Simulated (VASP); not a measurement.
A run of VASP 6.6.1 is set up as follows.

The input INCAR:

```
SYSTEM = Hf3Cu
PREC = Accurate
ENCUT = 600
EDIFF = 1E-7
ISMEAR = 0
SIGMA = 0.2
LREAL = .False.
LASPH = .True.
NELM = 120
ALGO = Normal
ISIF = 3
LWAVE = .False.
LCHARG = .False.
GGA = PE
IBRION = 2
NSW = 36
EDIFFG = -0.08
GGA_COMPAT = .False.
NELMIN = 4
```

KPOINTS

```
Automatic mesh
0
Gamma
  5 5 5
  0 0 0
```

Contents of POSCAR:

```
Hf3Cu
1.0
    4.4405589200      0.0000000000      0.0000000000
    0.0000000000      4.4405589200      0.0000000000
    0.0000000000      0.0000000000      4.4405589200
Hf Cu
3 1
Direct
    0.5000000000      0.0000000000      0.0000000000
    0.0000000000      0.5000000000      0.0000000000
    0.0000000000      0.0000000000      0.5000000000
    0.0000000000      0.0000000000      0.0000000000
```

Potentials or basis: VASP PAW PBE potentials, release 64 (Hf_pv, Cu).

Command:

```console
$ cat potpaw_PBE.64/Hf_pv/POTCAR potpaw_PBE.64/Cu/POTCAR > POTCAR
$ mpirun -np 1 vasp_std > vasp.out
```

Predict the relaxed cell.

a = 4.907 Å, b = 4.907 Å, c = 4.907 Å, α = 90.00°, β = 90.00°, γ = 90.00°.

What does it give for the space group after relaxing (to 0.1 Å)?

Pm-3m (No. 221).

Predict the relaxed volume.

29.53 Å³/atom.

Final structure:
```
CELL_PARAMETERS angstrom
4.90675 0.00000 0.00000
0.00000 4.90675 0.00000
0.00000 0.00000 4.90675
ATOMIC_POSITIONS crystal
Hf 0.50000 0.00000 0.00000
Hf 0.00000 0.50000 0.00000
Hf 0.00000 0.00000 0.50000
Cu 0.00000 0.00000 0.00000
```

Caveat: the volume moved by over 15 % at a fixed basis, so the end points are rough; the highest band is partly filled, so the run has too few bands.

The PBE cell relaxation behind this (4 atoms in its input) took 2.1 min of wall time on one MPI rank of Intel Xeon 8481C. The host was shared, so the time is rough.
